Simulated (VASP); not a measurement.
# WSe2 (R3m) in VASP: single point with HSE06

Aim: the single point of WSe2 with HSE06.

Program: VASP 6.6.1. These are calculated values, not measurements. Logs are shortened: lines on timing, memory, paths and dates and some standing lists are left out, and cuts for length are marked.

## 1. The cell of the first run

The structure is trigonal, space group R3m (No. 160). The conventional cell has a = 3.302 Å, b = 3.302 Å, c = 19.739 Å, α = 90.00°, β = 90.00°, γ = 120.00°. Within 3.4 Å of W (site symmetry 3m) lie 6 Se at 2.53 Å and 6 W at 3.30 Å. Within 3.4 Å of Se (site symmetry 3m) lie 3 W at 2.53 Å and 7 Se at 3.30 to 3.33 Å. Within 3.4 Å of Se (site symmetry 3m) lie 3 W at 2.53 Å and 7 Se at 3.30 to 3.33 Å.

## 2. Single point, HSE06

POSCAR reads:

```
WSe2
1.0
    1.6510739566      0.9532479933      6.5796479446
   -1.6510739566      0.9532479933      6.5796479446
    0.0000000000     -1.9064959866      6.5796479446
W Se
1 2
Direct
   -0.0000183143     -0.0000183143     -0.0000183143
    0.4176504316      0.4176504316      0.4176504316
    0.2490345494      0.2490345494      0.2490345494
```

INCAR.step1 reads:

```
SYSTEM = WSe2
PREC     = Accurate       ! precision mode
ENCUT    = 450            ! plane-wave cutoff, eV
EDIFF    = 1E-5           ! SCF threshold, eV
ISMEAR   = 0              ! smearing method
SIGMA    = 0.01           ! smearing width, eV
LREAL    = .FALSE.        ! projectors in reciprocal space
LASPH    = .TRUE.         ! aspherical terms in the spheres
NELM     = 120            ! most SCF steps
ALGO     = Normal         ! electronic algorithm
ISIF     = 2              ! what is computed and relaxed
LWAVE    = .TRUE.         ! write WAVECAR
LCHARG   = .FALSE.        ! write CHGCAR
GGA      = PE             ! functional
NBANDS   = 20             ! bands
GGA_COMPAT= .FALSE.      
KPAR     = 8
```

INCAR.step2 reads:

```
SYSTEM = WSe2
PREC     = Accurate       ! precision mode
ENCUT    = 450            ! plane-wave cutoff, eV
EDIFF    = 1E-6           ! SCF threshold, eV
ISMEAR   = 0              ! smearing method
SIGMA    = 0.01           ! smearing width, eV
LREAL    = .FALSE.        ! projectors in reciprocal space
LASPH    = .TRUE.         ! aspherical terms in the spheres
NELM     = 120            ! most SCF steps
ALGO     = Normal         ! electronic algorithm
ISIF     = 2              ! what is computed and relaxed
LWAVE    = .FALSE.        ! write WAVECAR
LCHARG   = .FALSE.        ! write CHGCAR
GGA      = PE             ! functional
LHFCALC  = .TRUE.         ! exact exchange
HFSCREEN = 0.2079         ! screening, 1/A
PRECFOCK = Normal       
ISTART   = 1            
NBANDS   = 20             ! bands
GGA_COMPAT= .FALSE.      
KPAR     = 8
```

KPOINTS reads:

```
Automatic mesh
0
G
  4 4 4
  0 0 0
```

Potentials or basis: VASP PAW PBE potentials, release 64 (W_sv, Se).

Run with:

```sh
$ cat potpaw_PBE.64/W_sv/POTCAR potpaw_PBE.64/Se/POTCAR > POTCAR
$ cp INCAR.step1 INCAR
$ mpirun -np 8 vasp_std > vasp.out
$ cp INCAR.step2 INCAR
$ mpirun -np 8 vasp_std > vasp.out
```

OUTCAR:

```text
SYSTEM = WSe2
   PREC = Accurate
   ENCUT = 450
   EDIFF = 1E-6
   ISMEAR = 0
   LREAL = .FALSE.
   LASPH = .TRUE.
   NELM = 120
   ISIF = 2
   GGA = PE
   LHFCALC = .TRUE.
   HFSCREEN = 0.2079
   PRECFOCK = Normal
   ISTART = 1

 ion  position               nearest neighbor table
   1  1.000  1.000  1.000-   3 2.53   3 2.53   3 2.53   2 2.53   2 2.53   2 2.53
   2  0.418  0.418  0.418-   1 2.53   1 2.53   1 2.53
   3  0.249  0.249  0.249-   1 2.53   1 2.53   1 2.53

  LATTYP: Found a trigonal (rhomboedric) cell.
 ALAT       =     6.8502915282
 COS(alpha) =     0.8838163700

  Lattice vectors:

 A1 = (   1.6510739566,   0.9532479933,   6.5796479446)
 A2 = (  -1.6510739566,   0.9532479933,   6.5796479446)
 A3 = (   0.0000000000,  -1.9064959866,   6.5796479446)

Analysis of symmetry for initial positions (statically):
=====================================================================
 Subroutine PRICEL returns:
 Original cell was already a primitive cell.

 Routine SETGRP: Setting up the symmetry group for a
 trigonal (rhombohedral) supercell.

 Subroutine GETGRP returns: Found  6 space group operations
 (whereof  6 operations were pure point group operations)
 out of a pool of 12 trial point group operations.

The static configuration has the point symmetry C_3v.

Analysis of symmetry for dynamics (positions and initial velocities):
=====================================================================
 Subroutine PRICEL returns:
 Original cell was already a primitive cell.

 Routine SETGRP: Setting up the symmetry group for a
 trigonal (rhombohedral) supercell.

 Subroutine GETGRP returns: Found  6 space group operations
 (whereof  6 operations were pure point group operations)
 out of a pool of 12 trial point group operations.

The dynamic configuration has the point symmetry C_3v.

 Subroutine INISYM returns: Found  6 space group operations
 (whereof  6 operations are pure point group operations),
 and found     1 'primitive' translations

----------------------------------------------------------------------------------------

                                     Primitive cell

  volume of cell :      62.1336

  direct lattice vectors                    reciprocal lattice vectors
     1.651073957  0.953247993  6.579647945     0.302833194  0.174840826  0.050661272
    -1.651073957  0.953247993  6.579647945    -0.302833194  0.174840826  0.050661272
     0.000000000 -1.906495987  6.579647945     0.000000000 -0.349681652  0.050661272

  length of vectors
     6.850291528  6.850291528  6.850291528     0.353332453  0.353332453  0.353332453

  position of ions in fractional coordinates (direct lattice)
     0.999981686  0.999981686  0.999981686
     0.417650432  0.417650432  0.417650432
     0.249034549  0.249034549  0.249034549

  ion indices of the primitive-cell ions
   primitive index   ion index
                 1           1
                 2           2
                 3           3

----------------------------------------------------------------------------------------

 KPOINTS: Automatic mesh

Automatic generation of k-mesh.
 Grid dimensions read from file:
 generate k-points for:    4    4    4

 Generating k-lattice:

  Cartesian coordinates                     Fractional coordinates (reciprocal lattice)
     0.075708299  0.043710207  0.012665318     0.250000000 -0.000000000  0.000000000
    -0.075708299  0.043710207  0.012665318    -0.000000000  0.250000000  0.000000000
     0.000000000 -0.087420413  0.012665318     0.000000000  0.000000000  0.250000000

  Length of vectors
     0.088333113  0.088333113  0.088333113

  Shift w.r.t. Gamma in fractional coordinates (k-lattice)
     0.000000000  0.000000000  0.000000000

 Subroutine IBZKPT returns following result:
 ===========================================

 Found     13 irreducible k-points:

 Following reciprocal coordinates:
            Coordinates               Weight
  0.000000  0.000000  0.000000      1.000000
  0.250000  0.000000 -0.000000      6.000000
  0.500000  0.000000 -0.000000      3.000000
  0.250000  0.250000 -0.000000      6.000000
  0.500000  0.250000  0.000000     12.000000
 -0.250000  0.250000  0.000000      6.000000
  0.500000  0.500000 -0.000000      3.000000
  0.250000  0.250000  0.250000      2.000000
  0.500000  0.250000  0.250000      6.000000
 -0.250000  0.250000  0.250000      6.000000
  0.500000  0.500000  0.250000      6.000000
 -0.250000  0.500000  0.250000      6.000000
  0.500000  0.500000  0.500000      1.000000
   k-points           NKPTS =     13   k-points in BZ     NKDIM =     64   number of bands    NBANDS=     20
   number of dos      NEDOS =    301   number of ions     NIONS =      3
   total plane-waves  NPLWV = 110592
   dimension x,y,z NGX =    48 NGY =   48 NGZ =   48
   dimension x,y,z NGXF=    96 NGYF=   96 NGZF=   96
   ions per type =               1   2
   NGX,Y,Z   is equivalent  to a cutoff of  11.65, 11.65, 11.65 a.u.
   NGXF,Y,Z  is equivalent  to a cutoff of  23.30, 23.30, 23.30 a.u.
 SYSTEM =  WSe2
   PREC   = accura    normal or accurate (medium, high low for compatibility)
   ISTART =      1    job   : 0-new  1-cont  2-samecut
   ICHARG =      0    charge: 1-file 2-atom 10-const
   ISPIN  =      1    spin polarized calculation?
   LNONCOLLINEAR =      F non collinear calculations
   LSORBIT =      F    spin-orbit coupling
   LASPH  =      T    aspherical Exc in radial PAW
   ENCUT  =  450.0 eV  33.07 Ry    5.75 a.u.  11.85 11.85 11.85*2*pi/ulx,y,z
   NELM   =    120;   NELMIN=  2; NELMDL=  0     # of ELM steps
   EDIFF  = 0.1E-05   stopping-criterion for ELM
   LREAL  =      F    real-space projection
   EDIFFG = 0.1E-04   stopping-criterion for IOM
   NSW    =      0    number of steps for IOM
   IBRION =     -1    ionic relax: 0-MD 1-quasi-New 2-CG
   NFREE  =      0    steps in history (QN), initial steepest desc. (CG)
   ISIF   =      2    stress and relaxation
   ISYM   =      3    0-nonsym 1-usesym 2-fastsym
   POTIM  = 0.5000    time-step for ionic-motion
   TEBEG  =    0.0;   TEEND  =   0.0 temperature during run
   PSTRESS=    0.0 pullay stress
   NELECT =      26.0000    total number of electrons
   NUPDOWN=      -1.0000    fix difference up-down
   EMIN   =  10.00;   EMAX   =-10.00  energy-range for DOS
   EFERMI =   0.00;   METHOD = LEGACY
   ISMEAR =     0;   SIGMA  =   0.01  broadening in eV -4-tet -1-fermi 0-gaus
   EFERMI_NEDOS =   21; number of points for ismear=-14 and -15
   IALGO  =     38    algorithm
   IMIX   =      1    mixing-type and parameters
     AMIX     =   0.40;   BMIX     =  1.00
     AMIX_MAG =   1.60;   BMIX_MAG =  1.00
  volume/ion in A,a.u.               =      20.71       139.77
  Fermi-wavevector in a.u.,A,eV,Ry     =   1.224495  2.313961 20.400427  1.499389
  Thomas-Fermi vector in A             =   2.359568
   LORBIT       =      0    0 simple, 1 ext, 2 COOP (PROOUT), +10 PAW based schemes
   GGA     = PE    functional components
   LHFCALC =     T    Hartree Fock is set to
   PRECFOCK=normal    Normal, Fast or Accurate (Low or Medium for compatibility)
   ENCUT4O =  -1.0   cutoff for four orbital integrals eV
   NKREDX  =     1    reduce k-point grid by
   NKREDY  =     1    reduce k-point grid by
   NKREDZ  =     1    reduce k-point grid by
   AEXX    =    0.2500 exact exchange contribution
   HFSCREEN=    0.2079 screening length (either q_TF or 0.3 A-1)
   HFSCREENC=   0.2079 screening length for correlation (either q_TF or 0.3 A-1)
   ENCUTFOCK=  -1.0 apply spherical cutoff to Coloumb kernel
   IVDW    =     0    specifies the selected vdW correction
   LEPSILON=     F    determine dielectric tensor
   LRPA    =     F    only Hartree local field effects (RPA)
 non-spin polarized calculation
 Gauss-broadening in eV      SIGMA  =   0.01
  energy-cutoff  :      450.00
  volume of cell :       62.13
 maximum number of plane-waves:      1367
  NGX = 36; NGY = 36; NGZ = 36

 number of electron      26.0000002 magnetization

 Free energy of the ion-electron system (eV)
  ---------------------------------------------------
  ext. energy  EPLUGINS =         0.00000000
  ---------------------------------------------------
  free energy    TOTEN  =       -25.81013186 eV

  energy without entropy =      -25.81013186  energy(sigma->0) =      -25.81013186

 E-fermi :   5.9364     XC(G=0):  -8.7551

 val. band max:        5.6790932618   @ k =   0.5000   0.5000   0.5000
 cond. band min:       7.5831503639   @ k =   0.2500   0.0000  -0.0000
 fundamental gap:      1.9040571021
 Fermi energy:         5.9364240937

 k-point     1 :       0.0000    0.0000    0.0000
  band No.  band energies     occupation
      1     -72.7154      2.00000
      2     -35.4938      2.00000
      3     -35.3470      2.00000
      4     -35.3470      2.00000
      5     -11.1294      2.00000
      6      -9.3945      2.00000
[... 12 lines left out ...]
     19      14.2286      0.00000
     20      14.5557      0.00000

 k-point     2 :       0.2500    0.0000   -0.0000
  band No.  band energies     occupation
      1     -72.7087      2.00000
      2     -35.4937      2.00000
      3     -35.4677      2.00000
      4     -35.3820      2.00000
      5     -10.1711      2.00000
      6      -8.9976      2.00000
[... 12 lines left out ...]
     19      14.4507      0.00000
     20      15.0676      0.00000

 k-point     3 :       0.5000    0.0000   -0.0000
  band No.  band energies     occupation
      1     -72.7019      2.00000
      2     -35.6381      2.00000
      3     -35.4406      2.00000
      4     -35.4172      2.00000
      5      -8.8655      2.00000
      6      -8.5028      2.00000
[... 12 lines left out ...]
     19      12.7639      0.00000
     20      13.4610      0.00000

 k-point     4 :       0.2500    0.2500   -0.0000
  band No.  band energies     occupation
      1     -72.7087      2.00000
      2     -35.4937      2.00000
      3     -35.4677      2.00000
      4     -35.3819      2.00000
      5     -10.1379      2.00000
      6      -9.0494      2.00000
[... 176 lines left out ...]
 k-point    12 :      -0.2500    0.5000    0.2500
  band No.  band energies     occupation
      1     -72.7019      2.00000
      2     -35.5833      2.00000
      3     -35.4716      2.00000
      4     -35.4411      2.00000
      5      -8.8020      2.00000
      6      -8.6135      2.00000
[... 12 lines left out ...]
     19      13.2787      0.00000
     20      15.3182      0.00000

 k-point    13 :       0.5000    0.5000    0.5000
  band No.  band energies     occupation
      1     -72.7154      2.00000
      2     -35.4938      2.00000
      3     -35.3469      2.00000
      4     -35.3469      2.00000
      5     -10.9098      2.00000
      6      -9.7738      2.00000
[... 12 lines left out ...]
     19      14.6107      0.00000
     20      16.0648      0.00000

------------------------ aborting loop because EDIFF is reached ----------------------------------------

  FORCE on cell =-STRESS in cart. coord.  units (eV):
  Direction    XX          YY          ZZ          XY          YZ          ZX
  --------------------------------------------------------------------------------------
  -------------------------------------------------------------------------------------
  Total       -0.6871699     -0.6871699     -0.3790191      0.0000000      0.0000000      0.0000000
  in kB      -17.7193730    -17.7193730     -9.7733916      0.0000000      0.0000000      0.0000000
  external PRESSURE =     -15.0707125 kB  Pullay stress =       0.0000000 kB

 VOLUME and BASIS-vectors are now :
 -----------------------------------------------------------------------------
  energy-cutoff  :      450.00
  volume of cell :       62.13
      direct lattice vectors                 reciprocal lattice vectors
     1.651073957  0.953247993  6.579647945     0.302833194  0.174840826  0.050661272
    -1.651073957  0.953247993  6.579647945    -0.302833194  0.174840826  0.050661272
     0.000000000 -1.906495987  6.579647945     0.000000000 -0.349681652  0.050661272

 POSITION                                       TOTAL-FORCE (eV/Angst)
 -----------------------------------------------------------------------------------
      0.00000      0.00000     19.73858         0.000000      0.000000     -0.000813
      0.00000      0.00000      8.24398        -0.000000      0.000000     -0.341073
      0.00000      0.00000      4.91568        -0.000000      0.000000      0.341887
 -----------------------------------------------------------------------------------
    total drift:                               -0.000019      0.000022     -0.000127

  FREE ENERGIE OF THE ION-ELECTRON SYSTEM (eV)
  ---------------------------------------------------
  free  energy   TOTEN  =       -25.8101318587 eV

  energy  without entropy=      -25.8101318587  energy(sigma->0) =      -25.81013186
```

Wall time 18 min (8 MPI ranks of Intel Xeon Platinum 8259CL at 2.50GHz (Skylake/Cascade Lake), shared host); peak memory 0.43 GiB.

What came out:

```
Free energy            : -25.8101 eV
Pressure               : -1.5 GPa
Largest force          : 0.342 eV/Å
Band gap on the k mesh : 1.90 eV (least direct gap 2.80 eV)
```

Forces on the atoms (eV/Å):
```
W    0.000  0.000 -0.001
Se   0.000  0.000 -0.341
Se   0.000  0.000  0.342
```

Levels at points of the mesh, in eV from the valence-band top:
```csv
k point,band 11,band 12,band 13,band 14,band 15,band 16
"(0.00, 0.00, 0.00)",-1.80,-1.44,-1.14,3.21,3.21,3.53
"(0.50, 0.00, 0.00)",-2.55,-1.62,-1.42,2.73,2.97,4.24
"(0.50, 0.50, 0.00)",-3.15,-1.63,-1.46,2.69,3.15,3.86
"(0.50, 0.50, 0.50)",-1.76,-1.76,0.00,3.31,3.31,3.38
```

Caveat: the k points lie up to 0.56 Å⁻¹ apart; the PAW data sets were made with another functional, which shifts forces and pressure a little; spin-orbit coupling is left out, which moves the levels of the heavy elements.
